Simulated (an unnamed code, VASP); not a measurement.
# One calculation of NaCl, two programs

INCAR

```
  ALGO = Normal
  EDIFF = 1E-7
  ENCUT = 520
  GGA = PE
  ISIF = 2
  ISMEAR = -1
  LASPH = True
  LCHARG = False
  LREAL = False
  LWAVE = False
  NBANDS = 14
  NELM = 100
  PREC = Accurate
  SIGMA = 0.02
```

KPOINTS

```
k-points
0
Gamma
  8 8 8
```

Contents of POSCAR:

```
NaCl
1.0
    0.0000000000      2.6690100961      2.8026988303
    2.6690100961      0.0000000000      2.8026988303
    2.6690100961      2.6690100961      0.0000000000
Na Cl
1 1
Direct
    0.0000000000      0.0000000000      0.0000000000
    0.5000000000      0.5000000000      0.5000000000
```

Input for the unnamed code:

```yaml
crystal:
  lattice:
    - [0.0, 2.6690100961, 2.8026988303]
    - [2.6690100961, 0.0, 2.8026988303]
    - [2.6690100961, 2.6690100961, 0.0]
  atoms:
    - { symbol: Na, position: [0.0, 0.0, 0.0] }
    - { symbol: Cl, position: [0.5, 0.5, 0.5] }
kpoints:
  mp_grid: { grid: [8, 8, 8] }
  band_path:
    path:
      - [0.0, 0.0, 0.0]
      - [0.5, 0.0, 0.5]
      - [0.625, 0.25, 0.625]
      - [0.375, 0.375, 0.75]
      - [0.5, 0.5, 0.5]
      - [0.5, 0.25, 0.75]
    npoints: 1
hamiltonian:
  xc: pbe
scf:
  occupations: { method: fermi_dirac, width: 0.02 }
  n_extra_bands: 4
output:
  forces: true
  stress: true
  eigenvalues: true
```

Change from the starting cell: biaxial_xy strain -4.8%.

Alike in both runs: task single point; functional PBE; k mesh 8 × 8 × 8; occupations fermi-dirac, width 0.02 eV; no spin polarisation.

|  | VASP | unnamed code |
| --- | --- | --- |
| version | VASP 6.6.1 | unnamed code |
| potentials or method | VASP PAW PBE potentials, release 64 (Na_pv, Cl) | plane waves, PAW |
| plane-wave cutoff (eV) | 520 | 420 |
| valence electrons in the cell | 14 | 16 |

```csv
,VASP,unnamed code,unnamed code less VASP
gap on the k mesh at the Fermi level (eV),5.58,5.58,0.000
pressure (GPa),5.0,5.0,+0.01
"traceless stress, the component that is largest in VASP (GPa)",-2.34,-2.32,+0.022
```

With one functional, cell and mesh, what is left measures potentials, basis and numerics. VASP's potentials hold 14 valence electrons a cell and the unnamed code's 16, so a difference there can come from the potentials and not from the codes.
